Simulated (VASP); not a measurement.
# MnB6 (Cmmm) in VASP: a series of runs

MnB6 is run at these levels: PBE; tasks: relaxation of cell and atoms.

All numbers are computed with VASP 6.6.1; they aren't measurements. Logs are shortened: lines on timing, memory, paths and dates and some standing lists are left out, and cuts for length are marked.

## (1) The cell of the first run

Symmetry: Cmmm, No. 65, orthorhombic system. Conventional cell: a = 5.075 Å, b = 5.851 Å, c = 3.621 Å, α = 90.00°, β = 90.00°, γ = 90.00°. Mn (site symmetry mmm) has 12 B at 2.07 to 2.14 Å within 2.7 Å. Within 2.3 Å of B (site symmetry 2) lie 4 B at 1.73 to 1.84 Å and 2 Mn at 2.14 Å. Within 2.3 Å of B (site symmetry 2mm) lie 5 B at 1.73 to 2.02 Å and 2 Mn at 2.07 Å.

The cell was built from a structure type or drawn by symmetry, and may not be a known phase.

## (2) Relaxation of cell and atoms, PBE

Contents of INCAR:

```
SYSTEM = MnB6
ALGO = Normal
EDIFF = 1E-6
EDIFFG = -0.01
ENCUT = 600
GGA = PE
IBRION = 2
ISIF = 3
ISMEAR = 0
LASPH = .TRUE.
LCHARG = .FALSE.
LREAL = .FALSE.
LWAVE = .FALSE.
NELM = 100
NSW = 100
PREC = Accurate
SIGMA = 0.1
```

Contents of KPOINTS:

```
k-points
0
G
  8 8 8
  0 0 0
```

Contents of POSCAR:

```
MnB6
1.0
    2.5374311326     -2.9253038605      0.0000000000
    2.5374311326      2.9253038605      0.0000000000
    0.0000000000      0.0000000000      3.6214781511
Mn B
1 6
Direct
    0.0000000000      0.0000000000      0.0000000000
    0.5000000000      0.0000000000      0.2536770076
    0.0000000000      0.5000000000      0.7463229924
    0.5000000000      0.0000000000      0.7463229924
    0.0000000000      0.5000000000      0.2536770076
    0.8012263407      0.8012263407      0.5000000000
    0.1987736593      0.1987736593      0.5000000000
```

Potentials or basis: VASP PAW PBE potentials, release 64 (Mn_pv, B).

On the command line:

```console
$ cat potpaw_PBE.64/Mn_pv/POTCAR potpaw_PBE.64/B/POTCAR > POTCAR
$ mpirun -np 1 vasp_std > vasp.out
```

OUTCAR:

```text
SYSTEM = MnB6
   EDIFF = 1E-6
   EDIFFG = -0.01
   ENCUT = 600
   GGA = PE
   IBRION = 2
   ISIF = 3
   ISMEAR = 0
   LASPH = .TRUE.
   LREAL = .FALSE.
   NELM = 100
   NSW = 100
   PREC = Accurate

 ion  position               nearest neighbor table
   1  0.000  0.000  0.000-   6 2.07   7 2.07   6 2.07   7 2.07   2 2.14   3 2.14   4 2.14   5 2.14
                             3 2.14   5 2.14   2 2.14   4 2.14
   2  0.500  0.000  0.254-   6 1.73   7 1.73   4 1.78   4 1.84   1 2.14   1 2.14
   3  0.000  0.500  0.746-   6 1.73   7 1.73   5 1.78   5 1.84   1 2.14   1 2.14
   4  0.500  0.000  0.746-   6 1.73   7 1.73   2 1.78   2 1.84   1 2.14   1 2.14
   5  0.000  0.500  0.254-   6 1.73   7 1.73   3 1.78   3 1.84   1 2.14   1 2.14
   6  0.801  0.801  0.500-   2 1.73   3 1.73   4 1.73   5 1.73   7 2.02   1 2.07   1 2.07
   7  0.199  0.199  0.500-   2 1.73   3 1.73   4 1.73   5 1.73   6 2.02   1 2.07   1 2.07

  LATTYP: Found a base centered orthorhombic cell.
 ALAT       =     5.0748622652
 B/A-ratio  =     1.1528603961
 C/A-ratio  =     0.7136111212

  Lattice vectors:

 A1 = (   2.5374311326,  -2.9253038605,   0.0000000000)
 A2 = (   2.5374311326,   2.9253038605,   0.0000000000)
 A3 = (   0.0000000000,   0.0000000000,   3.6214781511)

Analysis of symmetry for initial positions (statically):
=====================================================================
 Subroutine PRICEL returns:
 Original cell was already a primitive cell.

 Routine SETGRP: Setting up the symmetry group for a
 base centered orthorhombic supercell.

 Subroutine GETGRP returns: Found  8 space group operations
 (whereof  8 operations were pure point group operations)
 out of a pool of  8 trial point group operations.

The static configuration has the point symmetry D_2h.

Analysis of symmetry for dynamics (positions and initial velocities):
=====================================================================
 Subroutine PRICEL returns:
 Original cell was already a primitive cell.

 Routine SETGRP: Setting up the symmetry group for a
 base centered orthorhombic supercell.

 Subroutine GETGRP returns: Found  8 space group operations
 (whereof  8 operations were pure point group operations)
 out of a pool of  8 trial point group operations.

The dynamic configuration has the point symmetry D_2h.

 Subroutine INISYM returns: Found  8 space group operations
 (whereof  8 operations are pure point group operations),
 and found     1 'primitive' translations

----------------------------------------------------------------------------------------

                                     Primitive cell

  volume of cell :      53.7627

  direct lattice vectors                    reciprocal lattice vectors
     2.537431133 -2.925303861  0.000000000     0.197049683 -0.170922415  0.000000000
     2.537431133  2.925303861  0.000000000     0.197049683  0.170922415  0.000000000
     0.000000000  0.000000000  3.621478151     0.000000000  0.000000000  0.276130342

  length of vectors
     3.872461676  3.872461676  3.621478151     0.260850627  0.260850627  0.276130342

  position of ions in fractional coordinates (direct lattice)
     0.000000000  0.000000000  0.000000000
     0.500000000  0.000000000  0.253677008
     0.000000000  0.500000000  0.746322992
     0.500000000  0.000000000  0.746322992
     0.000000000  0.500000000  0.253677008
     0.801226341  0.801226341  0.500000000
     0.198773659  0.198773659  0.500000000

  ion indices of the primitive-cell ions
   primitive index   ion index
                 1           1
                 2           2
                 3           3
                 4           4
                 5           5
                 6           6
                 7           7

----------------------------------------------------------------------------------------

 KPOINTS: k-points

Automatic generation of k-mesh.
 Grid dimensions read from file:
 generate k-points for:    8    8    8

 Generating k-lattice:

  Cartesian coordinates                     Fractional coordinates (reciprocal lattice)
     0.024631210 -0.021365302  0.000000000     0.125000000  0.000000000  0.000000000
     0.024631210  0.021365302  0.000000000     0.000000000  0.125000000  0.000000000
     0.000000000  0.000000000  0.034516293     0.000000000  0.000000000  0.125000000

  Length of vectors
     0.032606328  0.032606328  0.034516293

  Shift w.r.t. Gamma in fractional coordinates (k-lattice)
     0.000000000  0.000000000  0.000000000

 Subroutine IBZKPT returns following result:
 ===========================================

 Found    105 irreducible k-points:

 Following reciprocal coordinates:
            Coordinates               Weight
  0.000000  0.000000  0.000000      1.000000
  0.125000 -0.000000  0.000000      4.000000
  0.250000 -0.000000  0.000000      4.000000
  0.375000 -0.000000  0.000000      4.000000
  0.500000 -0.000000  0.000000      2.000000
  0.125000  0.125000  0.000000      2.000000
[... 16 lines left out ...]
  0.125000 -0.000000  0.125000      8.000000
  0.250000 -0.000000  0.125000      8.000000
 [... further k-points ...]
   k-points           NKPTS =    105   k-points in BZ     NKDIM =    105   number of bands    NBANDS=     19
   number of dos      NEDOS =    301   number of ions     NIONS =      7
   total plane-waves  NPLWV =  30720
   dimension x,y,z NGX =    32 NGY =   32 NGZ =   30
   dimension x,y,z NGXF=    64 NGYF=   64 NGZF=   60
   ions per type =               1   6
   NGX,Y,Z   is equivalent  to a cutoff of  13.74, 13.74, 13.77 a.u.
   NGXF,Y,Z  is equivalent  to a cutoff of  27.48, 27.48, 27.54 a.u.
 SYSTEM =  MnB6
   PREC   = accura    normal or accurate (medium, high low for compatibility)
   ISTART =      0    job   : 0-new  1-cont  2-samecut
   ICHARG =      2    charge: 1-file 2-atom 10-const
   ISPIN  =      1    spin polarized calculation?
   LNONCOLLINEAR =      F non collinear calculations
   LSORBIT =      F    spin-orbit coupling
   LASPH  =      T    aspherical Exc in radial PAW
   ENCUT  =  600.0 eV  44.10 Ry    6.64 a.u.   7.73  7.73  7.23*2*pi/ulx,y,z
   NELM   =    100;   NELMIN=  2; NELMDL= -5     # of ELM steps
   EDIFF  = 0.1E-05   stopping-criterion for ELM
   LREAL  =      F    real-space projection
   EDIFFG = -.1E-01   stopping-criterion for IOM
   NSW    =    100    number of steps for IOM
   IBRION =      2    ionic relax: 0-MD 1-quasi-New 2-CG
   NFREE  =      1    steps in history (QN), initial steepest desc. (CG)
   ISIF   =      3    stress and relaxation
   ISYM   =      2    0-nonsym 1-usesym 2-fastsym
   POTIM  = 0.5000    time-step for ionic-motion
   TEBEG  =    0.0;   TEEND  =   0.0 temperature during run
   PSTRESS=    0.0 pullay stress
   NELECT =      31.0000    total number of electrons
   NUPDOWN=      -1.0000    fix difference up-down
   EMIN   =  10.00;   EMAX   =-10.00  energy-range for DOS
   EFERMI =   0.00;   METHOD = LEGACY
   ISMEAR =     0;   SIGMA  =   0.10  broadening in eV -4-tet -1-fermi 0-gaus
   EFERMI_NEDOS =   21; number of points for ismear=-14 and -15
   IALGO  =     38    algorithm
   IMIX   =      4    mixing-type and parameters
     AMIX     =   0.40;   BMIX     =  1.00
     AMIX_MAG =   1.60;   BMIX_MAG =  1.00
  volume/ion in A,a.u.               =       7.68        51.83
  Fermi-wavevector in a.u.,A,eV,Ry     =   1.362600  2.574940 25.261645  1.856679
  Thomas-Fermi vector in A             =   2.489076
   LORBIT       =      0    0 simple, 1 ext, 2 COOP (PROOUT), +10 PAW based schemes
   GGA     = PE    functional components
   LHFCALC =     F    Hartree Fock is set to
   AEXX    =    0.0000 exact exchange contribution
   IVDW    =     0    specifies the selected vdW correction
   LEPSILON=     F    determine dielectric tensor
   LRPA    =     F    only Hartree local field effects (RPA)
 conjugate gradient relaxation of ions
 non-spin polarized calculation
 Gauss-broadening in eV      SIGMA  =   0.10
  energy-cutoff  :      600.00
  volume of cell :       53.76
 maximum number of plane-waves:      1817
   NGX = 15   NGY = 15   NGZ = 15

--------------------------------------- Ionic step        1  -------------------------------------------

 number of electron      30.9999995 magnetization

 Free energy of the ion-electron system (eV)
  ---------------------------------------------------
  ext. energy  EPLUGINS =         0.00000000
  ---------------------------------------------------
  free energy    TOTEN  =       -49.39292162 eV

  energy without entropy =      -49.38678936  energy(sigma->0) =      -49.38985549

------------------------ aborting loop because EDIFF is reached ----------------------------------------

  FORCE on cell =-STRESS in cart. coord.  units (eV):
  Direction    XX          YY          ZZ          XY          YZ          ZX
  --------------------------------------------------------------------------------------
  -------------------------------------------------------------------------------------
  Total        0.0356271     -0.1301779     -0.0956691     -0.0000000      0.0000000      0.0000000
  in kB        1.0617210     -3.8794179     -2.8510271     -0.0000000      0.0000000      0.0000000
  external PRESSURE =      -1.8895747 kB  Pullay stress =       0.0000000 kB
[... 67 lines left out ...]
  energy  without entropy=      -49.3868073473  energy(sigma->0) =      -49.38987597

--------------------------------------- Ionic step        3  -------------------------------------------

 number of electron      30.9999995 magnetization

 Free energy of the ion-electron system (eV)
  ---------------------------------------------------
  ext. energy  EPLUGINS =         0.00000000
  ---------------------------------------------------
  free energy    TOTEN  =       -49.39300496 eV

  energy without entropy =      -49.38687078  energy(sigma->0) =      -49.38993787

 E-fermi :   7.3911     XC(G=0): -12.1158

 val. band max:        7.3851223337   @ k =   0.3750   0.1250   0.1250
 cond. band min:       7.4079215115   @ k =  -0.1250   0.1250   0.5000
 fundamental gap:      0.0227991778
 Fermi energy:         7.3911064391

 k-point     1 :       0.0000    0.0000    0.0000
  band No.  band energies     occupation
      1     -40.7547      2.00000
      2     -40.7407      2.00000
      3     -40.6045      2.00000
      4      -7.7364      2.00000
      5      -2.4198      2.00000
      6      -0.4559      2.00000
[... 11 lines left out ...]
     18       9.8656      0.00000
     19      11.0686      0.00000
[... 489 lines left out ...]
      3     -40.6060      2.00000
      4      -7.1318      2.00000
      5      -3.5553      2.00000
      6      -0.6728      2.00000
[... 11 lines left out ...]
     18       9.8080      0.00000
     19      10.2437      0.00000

 [... further k-points ...]
[... 5 lines left out ...]
  --------------------------------------------------------------------------------------
  -------------------------------------------------------------------------------------
  Total        0.0449030     -0.0082683      0.0119549      0.0000000      0.0000000      0.0000000
  in kB        1.3390873     -0.2465751      0.3565157      0.0000000      0.0000000      0.0000000
  external PRESSURE =       0.4830093 kB  Pullay stress =       0.0000000 kB
[... 22 lines left out ...]
  FREE ENERGIE OF THE ION-ELECTRON SYSTEM (eV)
  ---------------------------------------------------
  free  energy   TOTEN  =       -49.3930049596 eV

  energy  without entropy=      -49.3868707771  energy(sigma->0) =      -49.38993787

 reached required accuracy - stopping structural energy minimisation
```

It took 2 min on 1 thread of AMD EPYC 9R45 (Zen 5), shared host; peak memory 0.23 GiB.

What came out:

```yaml
Free_energy: -49.3930 eV
Relaxed_volume: 7.68 Å³/atom
Relaxed_cell: a = 3.872 Å, b = 3.872 Å, c = 3.620 Å, α = 90.00°, β = 90.00°, γ = 98.09°
Space_group_after_relaxing_to_0.1_Å: Cmmm (No. 65)
Energy_gained_by_relaxing: 0.0 meV/atom
Ionic_steps: 3
Pressure_after_relaxing: 0.0 GPa
Largest_force_after_relaxing: 0.003 eV/Å
Band_gap_on_the_k_mesh: zero (an odd number of electrons rules out a gap without spin polarisation)
```

Forces in eV/Å, atoms in the order of the input:
```
Mn   0.000  0.000  0.000
B    0.000  0.000 -0.001
B    0.000  0.000  0.001
B    0.000  0.000  0.001
B    0.000  0.000 -0.001
B    0.003  0.000  0.000
B   -0.003  0.000  0.000
```

Final structure:
```
Mn B
1.0
     2.53776   -2.92390    0.00000
     2.53776    2.92390    0.00000
     0.00000    0.00000    3.62020
Mn B
1 6
Direct
  0.00000 0.00000 0.00000
  0.50000 0.00000 0.25385
  0.00000 0.50000 0.74615
  0.50000 0.00000 0.74615
  0.00000 0.50000 0.25385
  0.80123 0.80123 0.50000
  0.19877 0.19877 0.50000
```

Levels at points of the mesh, in eV from the Fermi level:
| k point | band 13 | band 14 | band 15 | band 16 | band 17 | band 18 | band 19 |
| --- | --- | --- | --- | --- | --- | --- | --- |
| (0.00, 0.00, 0.00) | -3.47 | -2.71 | -1.47 | 1.75 | 2.03 | 2.47 | 3.68 |
| (0.50, 0.00, 0.00) | -2.89 | -2.74 | -1.91 | 0.29 | 2.44 | 2.47 | 3.41 |
| (0.50, 0.50, 0.00) | -3.22 | -2.78 | -0.31 | 0.42 | 1.80 | 3.53 | 3.90 |
| (0.00, 0.00, 0.50) | -2.27 | -1.70 | -1.10 | -0.04 | 1.75 | 1.87 | 2.41 |
| (0.50, 0.00, 0.50) | -2.38 | -1.73 | -1.51 | -1.02 | 1.24 | 2.45 | 2.66 |
| (0.50, 0.50, 0.50) | -2.34 | -1.31 | -1.13 | -0.81 | 1.40 | 2.96 | 4.43 |

Caveat: the run has no spin polarisation.

## (3) Relaxation of cell and atoms, PBE

Contents of INCAR:

```
SYSTEM = MnB6
ALGO = Normal
EDIFF = 1E-6
EDIFFG = -0.001
ENCUT = 600
GGA = PE
IBRION = 2
ISIF = 3
ISMEAR = 0
LASPH = .True.
LCHARG = .False.
LREAL = .False.
LWAVE = .False.
NELM = 80
NSW = 80
PREC = Accurate
SIGMA = 0.1
```

Contents of KPOINTS:

```
k-points
0
Gamma
  8 8 8
  0 0 0
```

Contents of POSCAR:

```
MnB6
1.0
    2.5417712266     -2.9226113313      0.0000000000
    2.5417712266      2.9226113313      0.0000000000
    0.0000000000      0.0000000000      3.6199658088
Mn B
1 6
Direct
    0.0000000000      0.0000000000      0.0000000000
    0.5000000000      0.0000000000      0.2538392667
    0.0000000000      0.5000000000      0.7461607333
    0.5000000000      0.0000000000      0.7461607333
    0.0000000000      0.5000000000      0.2538392667
    0.8015342534      0.8015342534      0.5000000000
    0.1984657466      0.1984657466      0.5000000000
```

Potentials or basis: VASP PAW PBE potentials, release 64 (Mn_pv, B).

On the command line:

```console
$ cat potpaw_PBE.64/Mn_pv/POTCAR potpaw_PBE.64/B/POTCAR > POTCAR
$ mpirun -np 1 vasp_std > vasp.out
```

Run time: 14 min. Hardware: 1 thread of AMD EPYC 9R45 (Zen 5), shared host; peak memory 0.24 GiB.

It converged, with:

* Free energy: -49.3930 eV
* Relaxed volume: 7.68 Å³/atom
* Relaxed cell: a = 3.873 Å, b = 3.873 Å, c = 3.620 Å, α = 90.00°, β = 90.00°, γ = 98.02°
* Space group after relaxing (to 0.1 Å): Cmmm (No. 65)
* Energy gained by relaxing: 0.0 meV/atom
* Ionic steps: 66
* Pressure after relaxing: 0.0 GPa
* Band gap on the k mesh: zero (an odd number of electrons rules out a gap without spin polarisation)

Final structure:
```
Mn B
1.0
     2.54037   -2.92337    0.00000
     2.54037    2.92337    0.00000
     0.00000    0.00000    3.62013
Mn B
1 6
Direct
  0.00000 0.00000 0.00000
  0.50000 0.00000 0.25384
  0.00000 0.50000 0.74616
  0.50000 0.00000 0.74616
  0.00000 0.50000 0.25384
  0.80148 0.80148 0.50000
  0.19852 0.19852 0.50000
```

Levels at points of the mesh, in eV from the Fermi level:
| k point | band 13 | band 14 | band 15 | band 16 | band 17 | band 18 | band 19 |
| --- | --- | --- | --- | --- | --- | --- | --- |
| (0.00, 0.00, 0.00) | -3.46 | -2.70 | -1.47 | 1.73 | 2.04 | 2.47 | 3.68 |
| (0.50, 0.00, 0.00) | -2.88 | -2.74 | -1.91 | 0.29 | 2.44 | 2.47 | 3.43 |
| (0.50, 0.50, 0.00) | -3.21 | -2.78 | -0.31 | 0.42 | 1.82 | 3.53 | 3.91 |
| (0.00, 0.00, 0.50) | -2.26 | -1.69 | -1.10 | -0.04 | 1.76 | 1.87 | 2.40 |
| (0.50, 0.00, 0.50) | -2.39 | -1.72 | -1.51 | -1.02 | 1.24 | 2.46 | 2.66 |
| (0.50, 0.50, 0.50) | -2.34 | -1.31 | -1.13 | -0.80 | 1.40 | 2.96 | 4.43 |

Caveat: the run has no spin polarisation.
